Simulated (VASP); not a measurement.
Ga2Sb2CO: single point with PBE+D3(BJ)

Ga2Sb2CO, a slab with vacuum:

```
CELL_PARAMETERS angstrom
4.33438 0.00000 0.00000
-2.16719 3.75368 0.00000
0.00000 0.00000 23.31974
ATOMIC_POSITIONS crystal
Sb 0.00000 0.00000 0.17153
Sb 0.33333 0.66667 0.33016
Ga 0.33333 0.66667 0.20947
Ga 0.66667 0.33333 0.36320
O 0.88889 0.77778 0.52186
C 0.88889 0.77778 0.57118
```

```
Program             : VASP 6.6.1
Task                : single point
Functional          : PBE
Dispersion          : D3(BJ)
Potentials or basis : VASP PAW PBE potentials, release 64 (Sb_d_GW, Ga_d, O, C)
Cutoff              : 520 eV
k mesh              : 6 × 6 × 1
Occupations         : gaussian, width 0.1 eV
Spin                : no spin polarisation
```

| Quantity | Value |
| --- | --- |
| Largest force | 0.711 eV/Å |
| Band gap on the k mesh | 0.04 eV (least direct gap 0.14 eV) |
| Dispersion energy per atom | -0.162 eV |

Forces on the atoms (eV/Å):
```
Sb   0.000  0.000  0.175
Sb   0.000 -0.002 -0.008
Ga   0.000  0.000 -0.155
Ga   0.000 -0.001  0.015
O    0.000  0.005  0.684
C    0.000 -0.002 -0.711
```

Levels at points of the mesh, in eV from the valence-band top:
| k point | band 29 | band 30 | band 31 | band 32 | band 33 | band 34 | band 35 | band 36 | band 37 | band 38 |
| --- | --- | --- | --- | --- | --- | --- | --- | --- | --- | --- |
| (0.00, 0.00, 0.00) | -2.13 | -1.14 | -1.14 | 0.00 | 0.00 | 0.14 | 0.89 | 1.46 | 1.46 | 1.71 |
| (0.50, 0.00, 0.00) | -5.69 | -2.54 | -2.47 | -1.30 | -1.20 | 0.40 | 0.69 | 1.18 | 1.32 | 1.66 |
| (0.00, 0.50, 0.00) | -5.69 | -2.53 | -2.47 | -1.30 | -1.20 | 0.38 | 0.70 | 1.18 | 1.32 | 1.66 |

It took 9.8 min on 1 thread of Intel(R) Xeon(R) Platinum 8259CL CPU @ 2.50GHz (Skylake/Cascade Lake), on a shared host, peak memory 0.58 GiB.

Caveat: spin-orbit coupling is left out, which moves the levels of the heavy elements.
